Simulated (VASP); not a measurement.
CsH, 2 atoms in the cell. It takes space group R-3m (No. 166, trigonal). Conventional cell: a = 5.387 Å, b = 5.387 Å, c = 6.647 Å, α = 90.00°, β = 90.00°, γ = 120.00°. Within 4.3 Å of Cs (site symmetry -3m) lie 8 H at 3.30 to 3.32 Å and 6 Cs at 3.82 Å. H (site symmetry -3m) has 8 Cs at 3.30 to 3.32 Å and 6 H at 3.82 Å within 4.3 Å.  This cell differs from its parent crystal: equal xy, yz and zx engineering shears of +0.5 %.

- Program: VASP 6.6.1
- Task: single point
- Functional: r2SCAN
- Potentials or basis: VASP PAW PBE potentials, release 64 (Cs_sv, H)
- Cutoff: 550 eV
- k mesh: 6 × 6 × 6
- Occupations: gaussian, width 0.01 eV
- Spin: no spin polarisation
- Dipole correction: no
- Further INCAR settings: ALGO = Normal; EDIFF = 1e-06; NBANDS = 12

Potentials or basis: VASP PAW PBE potentials, release 64 (Cs_sv, H).

The run is started by

```sh
$ cat potpaw_PBE.64/Cs_sv/POTCAR potpaw_PBE.64/H/POTCAR > POTCAR
$ cp INCAR.step1 INCAR
$ mpirun -np 1 vasp_std > vasp.out
$ cp INCAR.step2 INCAR
$ mpirun -np 1 vasp_std > vasp.out
```

Hardware: 1 thread of Intel Xeon 8481C, with other jobs on the host.

Question: Estimate the wall time of this run.

Answer: It took 51 s on 1 thread of Intel Xeon 8481C, with other jobs on the host, peak memory 0.18 GiB. Counts: k points 32.
